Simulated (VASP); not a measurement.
# AgAs2 (P6/mmm) in VASP: further runs, part 2 of 2

VASP 6.6.1.

### 3 Relaxation of cell and atoms, PBE

This run uses another cell than the first one, of 19.60 Å³/atom.

Input file INCAR:

```
PREC = Accurate
ENCUT = 500
EDIFF = 1E-7
ISMEAR = 0
SIGMA = 0.1
LREAL = F
LASPH = T
NELM = 120
ALGO = Normal
ISIF = 3
LWAVE = F
LCHARG = F
GGA = PE
IBRION = 2
NSW = 90
EDIFFG = -0.04
GGA_COMPAT = F
NELMIN = 4
```

Input file KPOINTS:

```
Automatic mesh
0
Gamma
  6 6 6
```

Input file POSCAR:

```
AgAs2
1.0
    4.7019492073      0.0000000000      0.0000000000
   -2.3509746036      4.0720074608      0.0000000000
    0.0000000000      0.0000000000      3.0716438108
Ag As
1 2
Direct
    0.0000000000      0.0000000000      0.0000000000
    0.3333333333      0.6666666667      0.5000000000
    0.6666666667      0.3333333333      0.5000000000
```

Potentials or basis: VASP PAW PBE potentials, release 64 (Ag, As).

Started as:

```bash
$ cat potpaw_PBE.64/Ag/POTCAR potpaw_PBE.64/As/POTCAR > POTCAR
$ mpirun -np 1 vasp_std > vasp.out
```

OUTCAR:

```text
PREC = Accurate
   ENCUT = 500
   EDIFF = 1E-7
   ISMEAR = 0
   LREAL = F
   LASPH = T
   NELM = 120
   ISIF = 3
   GGA = PE
   IBRION = 2
   NSW = 90
   EDIFFG = -0.04
   NELMIN = 4

 ion  position               nearest neighbor table
   1  0.000  0.000  0.000-   2 3.12   3 3.12   2 3.12   3 3.12   2 3.12   2 3.12   3 3.12   3 3.12
                             3 3.12   3 3.12   2 3.12   2 3.12
   2  0.333  0.667  0.500-   3 2.71   3 2.71   3 2.71   1 3.12   1 3.12   1 3.12   1 3.12   1 3.12
                             1 3.12
   3  0.667  0.333  0.500-   2 2.71   2 2.71   2 2.71   1 3.12   1 3.12   1 3.12   1 3.12   1 3.12
                             1 3.12

  LATTYP: Found a hexagonal cell.
 ALAT       =     4.7019492073
 C/A-ratio  =     0.6532703088

  Lattice vectors:

 A1 = (   4.7019492073,   0.0000000000,   0.0000000000)
 A2 = (  -2.3509746036,   4.0720074608,   0.0000000000)
 A3 = (   0.0000000000,   0.0000000000,   3.0716438108)

Analysis of symmetry for initial positions (statically):
=====================================================================
 Subroutine PRICEL returns:
 Original cell was already a primitive cell.

 Routine SETGRP: Setting up the symmetry group for a
 hexagonal supercell.

 Subroutine GETGRP returns: Found 24 space group operations
 (whereof 24 operations were pure point group operations)
 out of a pool of 24 trial point group operations.

The static configuration has the point symmetry D_6h.

Analysis of symmetry for dynamics (positions and initial velocities):
=====================================================================
 Subroutine PRICEL returns:
 Original cell was already a primitive cell.

 Routine SETGRP: Setting up the symmetry group for a
 hexagonal supercell.

 Subroutine GETGRP returns: Found 24 space group operations
 (whereof 24 operations were pure point group operations)
 out of a pool of 24 trial point group operations.

The dynamic configuration has the point symmetry D_6h.

 Subroutine INISYM returns: Found 24 space group operations
 (whereof 24 operations are pure point group operations),
 and found     1 'primitive' translations

----------------------------------------------------------------------------------------

                                     Primitive cell

  volume of cell :      58.8108

  direct lattice vectors                    reciprocal lattice vectors
     4.701949207  0.000000000  0.000000000     0.212677755  0.122789559  0.000000000
    -2.350974604  4.072007461  0.000000000     0.000000000  0.245579118  0.000000000
     0.000000000  0.000000000  3.071643811     0.000000000  0.000000000  0.325558581

  length of vectors
     4.701949207  4.701949207  3.071643811     0.245579118  0.245579118  0.325558581

  position of ions in fractional coordinates (direct lattice)
     0.000000000  0.000000000  0.000000000
     0.333333333  0.666666667  0.500000000
     0.666666667  0.333333333  0.500000000

  ion indices of the primitive-cell ions
   primitive index   ion index
                 1           1
                 2           2
                 3           3

----------------------------------------------------------------------------------------

 KPOINTS: Automatic mesh

Automatic generation of k-mesh.
[... 75 lines left out ...]
   TEBEG  =    0.0;   TEEND  =   0.0 temperature during run
   PSTRESS=    0.0 pullay stress
   NELECT =      21.0000    total number of electrons
   NUPDOWN=      -1.0000    fix difference up-down
   EMIN   =  10.00;   EMAX   =-10.00  energy-range for DOS
   EFERMI =   0.00;   METHOD = LEGACY
   ISMEAR =     0;   SIGMA  =   0.10  broadening in eV -4-tet -1-fermi 0-gaus
   EFERMI_NEDOS =   21; number of points for ismear=-14 and -15
   IALGO  =     38    algorithm
   IMIX   =      4    mixing-type and parameters
     AMIX     =   0.40;   BMIX     =  1.00
     AMIX_MAG =   1.60;   BMIX_MAG =  1.00
  volume/ion in A,a.u.               =      19.60       132.29
  Fermi-wavevector in a.u.,A,eV,Ry     =   1.161437  2.194797 18.353372  1.348935
  Thomas-Fermi vector in A             =   2.298009
   LORBIT       =      0    0 simple, 1 ext, 2 COOP (PROOUT), +10 PAW based schemes
   GGA     = PE    functional components
   LHFCALC =     F    Hartree Fock is set to
   AEXX    =    0.0000 exact exchange contribution
   IVDW    =     0    specifies the selected vdW correction
   LEPSILON=     F    determine dielectric tensor
   LRPA    =     F    only Hartree local field effects (RPA)
 conjugate gradient relaxation of ions
 non-spin polarized calculation
 Gauss-broadening in eV      SIGMA  =   0.10
  energy-cutoff  :      500.00
  volume of cell :       58.81
 maximum number of plane-waves:      1517
 NGX is ok and might be reduce to    36

--------------------------------------- Ionic step        1  -------------------------------------------

 number of electron      20.9999998 magnetization

 Free energy of the ion-electron system (eV)
  ---------------------------------------------------
  ext. energy  EPLUGINS =         0.00000000
  ---------------------------------------------------
  free energy    TOTEN  =       -11.02941105 eV

  energy without entropy =      -11.02223741  energy(sigma->0) =      -11.02582423

------------------------ aborting loop because EDIFF is reached ----------------------------------------

  FORCE on cell =-STRESS in cart. coord.  units (eV):
  Direction    XX          YY          ZZ          XY          YZ          ZX
  --------------------------------------------------------------------------------------
  -------------------------------------------------------------------------------------
  Total        0.5679557      0.5679557     -0.5649076      0.0000000      0.0000000     -0.0000000
  in kB       15.4727568     15.4727568    -15.3897171      0.0000000      0.0000000     -0.0000000
  external PRESSURE =       5.1852655 kB  Pullay stress =       0.0000000 kB
[... 92 lines left out ...]
  FREE ENERGIE OF THE ION-ELECTRON SYSTEM (eV)
  ---------------------------------------------------
  free  energy   TOTEN  =       -11.1102428370 eV

  energy  without entropy=      -11.1036779911  energy(sigma->0) =      -11.10696041

[... ionic steps 4 to 13 ...]

--------------------------------------- Ionic step       14  -------------------------------------------

 number of electron      20.9999999 magnetization

------------------------ aborting loop because EDIFF is reached ----------------------------------------
[... 69 lines left out ...]
--------------------------------------- Ionic step       16  -------------------------------------------

 number of electron      20.9999999 magnetization

 Free energy of the ion-electron system (eV)
  ---------------------------------------------------
  ext. energy  EPLUGINS =         0.00000000
  ---------------------------------------------------
  free energy    TOTEN  =       -11.32398341 eV

  energy without entropy =      -11.31911254  energy(sigma->0) =      -11.32154798

 E-fermi :   6.3213     XC(G=0): -10.8566

 val. band max:        6.2072350934   @ k =   0.1667   0.1667   0.5000
 cond. band min:       6.3862234041   @ k =   0.1667   0.0000   0.1667
 fundamental gap:      0.1789883107
 Fermi energy:         6.3213468092

 k-point     1 :       0.0000    0.0000    0.0000
  band No.  band energies     occupation
      1      -7.4967      2.00000
      2      -3.6660      2.00000
      3       0.5896      2.00000
      4       0.6235      2.00000
      5       0.6235      2.00000
      6       2.9164      2.00000
      7       2.9164      2.00000
      8       3.9750      2.00000
      9       3.9750      2.00000
     10       4.5949      2.00000
     11       4.5949      2.00000
     12       5.9690      2.00000
     13      11.2776      0.00000
     14      13.8565      0.00000
[... 377 lines left out ...]
      1      -3.6698      2.00000
      2      -1.5689      2.00000
      3       0.4815      2.00000
      4       0.9295      2.00000
      5       1.5548      2.00000
      6       1.5836      2.00000
      7       2.2979      2.00000
      8       3.0861      2.00000
      9       3.6909      2.00000
     10       4.9446      2.00000
     11       5.3451      2.00000
     12       8.2966      0.00000
     13       9.5079      0.00000
     14       9.9390      0.00000

 [... further k-points ...]

------------------------ aborting loop because EDIFF is reached ----------------------------------------

  FORCE on cell =-STRESS in cart. coord.  units (eV):
  Direction    XX          YY          ZZ          XY          YZ          ZX
  --------------------------------------------------------------------------------------
  -------------------------------------------------------------------------------------
  Total       -0.0913579     -0.0913579      0.1005030     -0.0000000     -0.0000000     -0.0000000
  in kB       -2.4881484     -2.4881484      2.7372165     -0.0000000     -0.0000000     -0.0000000
  external PRESSURE =      -0.7463601 kB  Pullay stress =       0.0000000 kB
[... 18 lines left out ...]
  FREE ENERGIE OF THE ION-ELECTRON SYSTEM (eV)
  ---------------------------------------------------
  free  energy   TOTEN  =       -11.3239834084 eV

  energy  without entropy=      -11.3191125428  energy(sigma->0) =      -11.32154798

 reached required accuracy - stopping structural energy minimisation
```

OSZICAR:

```text
N       E                     dE             d eps       ncg     rms          rms(c)
DAV:   1     0.908803973738E+02    0.90880E+02   -0.89791E+03   800   0.123E+03
DAV:   2    -0.782309427611E+01   -0.98703E+02   -0.95712E+02   952   0.234E+02
DAV:   3    -0.113549559166E+02   -0.35319E+01   -0.34985E+01   964   0.450E+01
[... 163 lines left out ...]
DAV:   5    -0.113239994214E+02    0.25814E-03   -0.17718E-03   802   0.528E-01    0.102E-01
DAV:   6    -0.113239852354E+02    0.14186E-04   -0.29717E-04   820   0.133E-01    0.150E-02
DAV:   7    -0.113239831590E+02    0.20763E-05   -0.35457E-05   844   0.751E-02    0.624E-03
DAV:   8    -0.113239834539E+02   -0.29488E-06   -0.38338E-06   790   0.241E-02    0.291E-03
DAV:   9    -0.113239834084E+02    0.45470E-07   -0.55950E-07   810   0.739E-03
  16 F= -.11323983E+02 E0= -.11321548E+02  d E =-.784385E-01
```

CONTCAR:

```text
AgAs2
   1.00000000000000
     5.0018471491473253    0.0000000000033271   -0.0000000000000000
    -2.5009235745175928    4.3317266969761512   -0.0000000000000000
    -0.0000000000000000    0.0000000000000000    2.7151206023707242
  Ag              As
     1     2
Direct
     0.0000000000000000    0.0000000000000000    0.0000000000000000
     0.3333333332999970    0.6666666667000030    0.5000000000000000
     0.6666666667000030    0.3333333332999970    0.5000000000000000

  0.00000000E+00  0.00000000E+00  0.00000000E+00
  0.00000000E+00  0.00000000E+00  0.00000000E+00
  0.00000000E+00  0.00000000E+00  0.00000000E+00
```

Wall time 3.4 min (1 thread of Intel Xeon 8481C, shared host); peak memory 0.2 GiB.

What came out:

* Free energy: -11.3240 eV
* Relaxed volume: 19.61 Å³/atom
* Relaxed cell: a = 5.002 Å, b = 5.002 Å, c = 2.715 Å, α = 90.00°, β = 90.00°, γ = 120.00°
* Space group after relaxing (to 0.1 Å): P6/mmm (No. 191)
* Energy gained by relaxing: 98.2 meV/atom
* Ionic steps: 16
* Pressure after relaxing: -0.1 GPa
* Band gap on the k mesh: zero (an odd number of electrons rules out a gap without spin polarisation)

The path:
| step | energy change (eV) | largest force (eV/Å) | pressure (GPa) | volume (Å³) |
| --- | --- | --- | --- | --- |
| 1 | 0.0000 | 0.0000 | 0.52 | 58.81 |
| 2 | -0.0140 | 0.0000 | -0.45 | 59.35 |
| 3 | -0.0808 | 0.0000 | -2.56 | 60.89 |
| 4 | -0.2074 | 0.0000 | -5.24 | 63.68 |
| 5 | -0.1959 | 0.0000 | -4.66 | 62.85 |
| 6 | -0.2081 | 0.0000 | -5.04 | 63.31 |
| 7 | -0.2107 | 0.0000 | -5.05 | 63.34 |
| 8 | -0.2154 | 0.0000 | -5.03 | 63.41 |
| 9 | -0.2116 | 0.0000 | -4.84 | 63.54 |
| 10 | -0.2161 | 0.0000 | -5.00 | 63.45 |
| 11 | -0.2206 | 0.0000 | -4.88 | 63.30 |
| 12 | -0.2333 | 0.0000 | -4.50 | 62.86 |
| 13 | -0.2554 | 0.0000 | -3.69 | 62.00 |
| 14 | -0.2853 | 0.0000 | -1.89 | 60.30 |
| 15 | -0.2809 | 0.0000 | 2.56 | 56.99 |
| 16 | -0.2946 | 0.0000 | -0.07 | 58.83 |

Final structure:
```
Ag As
1.0
     5.00185    0.00000    0.00000
    -2.50092    4.33173    0.00000
     0.00000    0.00000    2.71512
Ag As
1 2
Direct
  0.00000 0.00000 0.00000
  0.33333 0.66667 0.50000
  0.66667 0.33333 0.50000
```

Caveat: an odd number of electrons without spin polarisation forces a metal; a magnetic or distorted state may lie lower.

The gap in the log of VASP goes by the Fermi energy; the results here count the filled bands.